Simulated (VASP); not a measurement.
A run of VASP 6.6.1 is set up as follows.

File INCAR:

```
SYSTEM = Ga2P2H
PREC = Accurate
ENCUT = 400
EDIFF = 1E-6
ISMEAR = 0
SIGMA = 0.05
LREAL = .False.
LASPH = .True.
NELM = 120
ALGO = Normal
ISIF = 2
LWAVE = .False.
LCHARG = .True.
LDIPOL = .True.
IDIPOL = 3
DIPOL = 0.5 0.5 0.246
GGA = PE
IVDW = 12
LELF = .True.
LVHAR = .True.
LVACPOTAV = .True.
NBANDS = 48
GGA_COMPAT = .False.
NELMDL = -8
```

The input KPOINTS:

```
regular mesh
0
Gamma
  6 6 1
  0 0 0
```

File POSCAR:

```
Ga2P2H
1.0
    7.7624157740      0.0000000000      0.0000000000
   -3.8812078870      6.7224492550      0.0000000000
    0.0000000000      0.0000000000     18.3968054408
Ga P H
4 4 2
Direct
    0.1666666667      0.3333333333      0.2389983117
    0.1666666667      0.8333333333      0.2389983117
    0.6666666667      0.3333333333      0.2389983117
    0.6666666667      0.8333333333      0.2389983117
    0.3333333333      0.1666666667      0.2174290538
    0.3333333333      0.6666666667      0.2174290538
    0.8333333333      0.1666666667      0.2174290538
    0.8333333333      0.6666666667      0.2174290538
    0.8462974686      0.8462972137      0.3156420532
    0.6537025314      0.6537027863      0.3156420532
```

Potentials or basis: VASP PAW PBE potentials, release 64 (Ga_d, P, H).

Launch:

```bash
$ cat potpaw_PBE.64/Ga_d/POTCAR potpaw_PBE.64/P/POTCAR potpaw_PBE.64/H/POTCAR > POTCAR
$ mpirun -np 1 vasp_std > vasp.out
```

(1) Estimate the band gap on the k mesh.

(2) What does it give for the largest force?

(3) Predict the dispersion energy per atom.

## Answers

(1) zero (bands 37 and 38 overlap by 0.24 eV).

(2) 2.316 eV/Å.

(3) -0.117 eV.

Time and hardware: the PBE+D3(BJ) single point behind this (10 atoms in its input) needed 23 min on one MPI rank of virtual AMD Turin. The host was shared with other jobs.
